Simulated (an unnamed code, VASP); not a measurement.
**ZnSe: VASP beside the unnamed code**

```
Zn Se
1.0
     0.00000    2.83380    2.83380
     2.83380    0.00000    2.83380
     2.83380    2.83380    0.00000
Zn Se
1 1
Direct
  0.00000 0.00000 0.00000
  0.25000 0.25000 0.25000
```

Alike in both runs: task relaxation of the atoms; functional PBE; k mesh 9 × 9 × 9; occupations fermi-dirac, width 0.02 eV; no spin polarisation.

|  | VASP | unnamed code |
| --- | --- | --- |
| version | VASP 6.6.1 | unnamed code |
| potentials or method | VASP PAW PBE potentials, release 64 (Zn, Se) | plane-wave PAW, scalar-relativistic |
| plane-wave cutoff (eV) | 520 | 420 |
| valence electrons in the cell | 18 | 28 |

|  | VASP | unnamed code | unnamed code less VASP |
| --- | --- | --- | --- |
| gap on the k mesh at the Fermi level, each at its own relaxed structure (eV) | 1.29 | 1.29 | -0.002 |

VASP's potentials hold 18 valence electrons a cell and the unnamed code's 28, so a difference there can come from the potentials and not from the codes. The unnamed code's warnings: stress scf threshold loose.

Noted on VASP's run: the relaxation stopped at its first step, so nothing moved.

Time and hardware:

|  | VASP | unnamed code |
| --- | --- | --- |
| wall time | not given | 2.9 s |
| run on | 1 core | 1 thread |
| processor | Intel Xeon Platinum 8559C (Emerald Rapids) | Intel Xeon Platinum 8375C (Ice Lake) |
| launch command | `mpirun -np 1 vasp_std > vasp.out` | `dft run input.yaml --threads 1 --pin off --max-ram 3072MiB --backend cpu --events-out ev --progress --plain --runs-dir out` |

Each time is that of a single run on a host shared with other jobs, which can slow it. The unnamed code's time covers its whole relaxation. The unnamed code was a development build. These times show the scale of the cost.
